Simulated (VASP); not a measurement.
# ZnCu2SnS4: single point with PBEsol

Crystal: ZnCu2SnS4.

```xyz
8
Lattice="-2.6871 2.6871 5.3755 2.6871 -2.6871 5.3755 2.6871 2.6871 -5.3755" Properties=species:S:1:pos:R:3 pbc="T T T"
Zn    2.6871    0.0000    2.6878
Cu    0.0000    0.0000    0.0000
Cu    0.0000    2.6871    2.6878
Sn    0.0000    0.0000    5.3755
S     4.1301    1.2922    1.3969
S     1.2922    1.2441   -1.3969
S    -1.4430    1.3949    6.7724
S     1.3949    1.4430    3.9786
```

```
Program             : VASP 6.6.1
Task                : single point
Functional          : PBEsol
Potentials or basis : VASP PAW PBE potentials, release 64 (Zn, Cu, Sn_d, S)
Cutoff              : 520 eV
k mesh              : 6 × 6 × 6
Occupations         : fermi-dirac, width 0.02 eV
Spin                : no spin polarisation
```

* Pressure: 0.2 GPa
* Largest force: 0.036 eV/Å
* Band gap on the k mesh: 0.13 eV

Forces in eV/Å, atoms in the order of the input:
```
Zn   0.000  0.000  0.000
Cu   0.000  0.000  0.000
Cu   0.000  0.000  0.000
Sn   0.000  0.000  0.000
S   -0.028  0.016 -0.017
S    0.016  0.028  0.017
S    0.028 -0.016 -0.017
S   -0.016 -0.028  0.017
```

Levels at points of the mesh, in eV from the valence-band top:
```
           k point  band 33  band 34  band 35  band 36  band 37  band 38  band 39  band 40
(0.00, 0.00, 0.00)    -1.65    -0.05    -0.05     0.00     0.13     1.79     2.67     3.61
(0.50, 0.00, 0.00)    -1.30    -1.27    -1.16    -0.58     1.57     2.99     3.24     4.01
(0.50, 0.50, 0.00)    -0.90    -0.80    -0.59    -0.45     0.52     2.26     3.04     3.96
(0.50, 0.50, 0.50)    -1.27    -1.27    -0.97    -0.97     1.18     1.83     1.83     2.17
```

Wall time 12 min on 1 thread of Intel Xeon 8481C, with other jobs on the host, peak memory 0.51 GiB.

Caveat: semilocal functionals underestimate gaps, and a narrow one can read as zero; the PAW data sets were made with another functional, which shifts forces and pressure a little; spin-orbit coupling is left out, which moves the levels of the heavy elements. A k mesh can miss the band edges.
